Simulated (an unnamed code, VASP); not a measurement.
**One calculation of CsCl, two programs**

The input INCAR:

```
SYSTEM = CsCl
PREC = Accurate
ENCUT = 500
EDIFF = 1E-6
ISMEAR = 0
SIGMA = 0.05
LREAL = .FALSE.
LASPH = .TRUE.
NELM = 120
ALGO = Normal
ISIF = 2
LWAVE = .FALSE.
LCHARG = .TRUE.
GGA = PE
LELF = .TRUE.
LVHAR = .TRUE.
NBANDS = 15
GGA_COMPAT = .FALSE.
```

The input KPOINTS:

```
regular mesh
0
G
  6 6 6
  0 0 0
```

File POSCAR:

```
CsCl
1.0
    4.1230000000      0.0000000000      0.1931625500
    0.0000000000      4.1230000000      0.0000000000
    0.1931625500      0.0000000000      4.1230000000
Cs Cl
1 1
Direct
    0.0000000000      0.0000000000      0.0000000000
    0.5000000000      0.5000000000      0.5000000000
```

Input for the unnamed code:

```yaml
crystal:
  lattice:
    - [4.123, 0.0, 0.19316255]
    - [0.0, 4.123, 0.0]
    - [0.19316255, 0.0, 4.123]
  atoms:
    - { symbol: Cs, position: [0.0, 0.0, 0.0] }
    - { symbol: Cl, position: [0.5, 0.5, 0.5] }
basis:
  ecutwfc: 420
kpoints:
  mp_grid: { grid: [6, 6, 6] }
hamiltonian:
  xc: pbe
scf:
  occupations: { method: gaussian, width: 0.05 }
output:
  forces: true
  stress: true
  eigenvalues: true
```

Change from the starting cell: strain +0.0937 x Voigt [0, 0, 0, 0, 1, 0], atoms carried along.

Alike in both runs: task single point; functional PBE; k mesh 6 × 6 × 6; occupations gaussian, width 0.05 eV; no spin polarisation.

```csv
,VASP,unnamed code
version,VASP 6.6.1,unnamed code
potentials or method,"VASP PAW PBE potentials, release 64 (Cs_sv, Cl), cutoff 500 eV","scalar-relativistic, plane waves, PAW"
valence electrons in the cell,16,16
```

VASP gave:

```
gap on the k mesh at the Fermi level (eV)                     : 5.22
least direct gap on the mesh (eV)                             : 5.22
pressure (GPa)                                                : 1.3
traceless stress, the component that is largest in VASP (GPa) : -0.80
```

What did the unnamed code give for the same quantities?

gap on the k mesh at the Fermi level (eV): 5.23; least direct gap on the mesh (eV): 5.23; pressure (GPa): 1.3; traceless stress, the component that is largest in VASP (GPa): -0.77.

The functional is the same, so the differences come from potentials, cutoffs and numerics.

Spin-orbit coupling is off throughout.

Cost of the runs:

|  | unnamed code | VASP |
| --- | --- | --- |
| wall time | 2.8 s | not given |
| run on | 1 thread | 1 core |
| processor | Arm Neoverse V1 | AMD EPYC 7R43 (Zen 3) |
| launch command | `dft run input.yaml --threads 1 --pin off --max-ram 2560MiB --backend cpu --events-out ev --progress --plain --runs-dir out` | `mpirun -np 1 vasp_std > vasp.out` |

Each run was timed once on a shared host, so it is rough. A run may also have computed things that aren't shown. The unnamed code was a development build.
